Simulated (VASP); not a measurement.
TaS2 (v_ha.a): single point with PBEsol+D3(BJ)

TaS2 (v_ha.a), a slab with vacuum:

```
S Ta
1.0
     3.27407    0.00000    0.00000
    -1.63704    2.83543    0.00000
     0.00000    0.00000   24.52000
S Ta
2 1
Direct
  0.66667 0.33333 0.31996
  0.66667 0.33333 0.44729
  0.33333 0.66667 0.38398
```

```json
{
  "Program": "VASP 6.6.1",
  "Task": "single point",
  "Functional": "PBEsol",
  "Dispersion": "D3(BJ)",
  "Potentials or basis": "VASP PAW PBE potentials, release 64 (S, Ta_pv)",
  "Cutoff": "400 eV",
  "k mesh": "12 × 12 × 1",
  "Occupations": "gaussian, width 0.04 eV",
  "Spin": "no spin polarisation"
}
```

| Item | Value |
| --- | --- |
| Largest force | 0.212 eV/Å |
| Dispersion energy per atom | -0.239 eV |

Forces on the atoms (eV/Å):
```
S    0.000  0.000  0.058
S    0.000  0.000  0.155
Ta   0.000  0.000 -0.212
```

Levels at points of the mesh, in eV from the Fermi level:
| k point | band 8 | band 9 | band 10 | band 11 | band 12 | band 13 | band 14 | band 15 |
| --- | --- | --- | --- | --- | --- | --- | --- | --- |
| (0.00, 0.00, 0.00) | -2.35 | -1.59 | -1.15 | -1.15 | 0.98 | 3.46 | 3.46 | 3.56 |
| (0.50, 0.00, 0.00) | -3.85 | -2.87 | -1.58 | -1.08 | -0.27 | 3.92 | 4.29 | 4.59 |

Run time: 2.4 min on 1 thread of AMD EPYC 7R13, on a shared host, peak memory 0.26 GiB.

Caveat: the PAW data sets were made with another functional, which shifts forces and pressure a little; spin-orbit coupling is left out, which moves the levels of the heavy elements.
